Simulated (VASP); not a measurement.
# PdSeO: single point with PBE

PdSeO, a slab with vacuum:

```xyz
3
Lattice="3.3791 0.0000 0.0000 -1.6896 2.9264 0.0000 0.0000 0.0000 29.3527" Properties=species:S:1:pos:R:3 pbc="T T T"
Pd    0.0000    0.0000    9.1476
O     0.0000    1.9509   10.0804
Se    1.6896    0.9755    7.7720
```

```json
{"Program": "VASP 6.6.1", "Task": "single point", "Functional": "PBE", "Potentials or basis": "VASP PAW PBE potentials, release 64 (Pd, O, Se)", "Cutoff": "520 eV", "k mesh": "12 × 12 × 1", "Occupations": "fermi-dirac, width 0.02 eV", "Spin": "no spin polarisation"}
```

* Largest force: 0.303 eV/Å
* Band gap on the k mesh: 0.39 eV (least direct gap 1.01 eV)

Forces on the atoms (eV/Å):
```
Pd   0.000  0.000  0.059
O    0.000  0.000  0.245
Se   0.000  0.000 -0.303
```

Levels at points of the mesh, in eV from the valence-band top:
| k point | band 7 | band 8 | band 9 | band 10 | band 11 | band 12 | band 13 | band 14 | band 15 | band 16 |
| --- | --- | --- | --- | --- | --- | --- | --- | --- | --- | --- |
| (0.00, 0.00, 0.00) | -2.94 | -1.85 | -0.38 | -0.38 | -0.35 | 2.69 | 2.69 | 4.35 | 5.26 | 5.86 |
| (0.50, 0.00, 0.00) | -2.77 | -2.58 | -1.82 | -1.73 | -0.87 | 1.65 | 2.22 | 6.09 | 6.95 | 8.69 |

Wall time 3.6 min on 1 thread of AMD EPYC 9755 128-Core Processor, with other jobs on the host, peak memory 0.46 GiB.
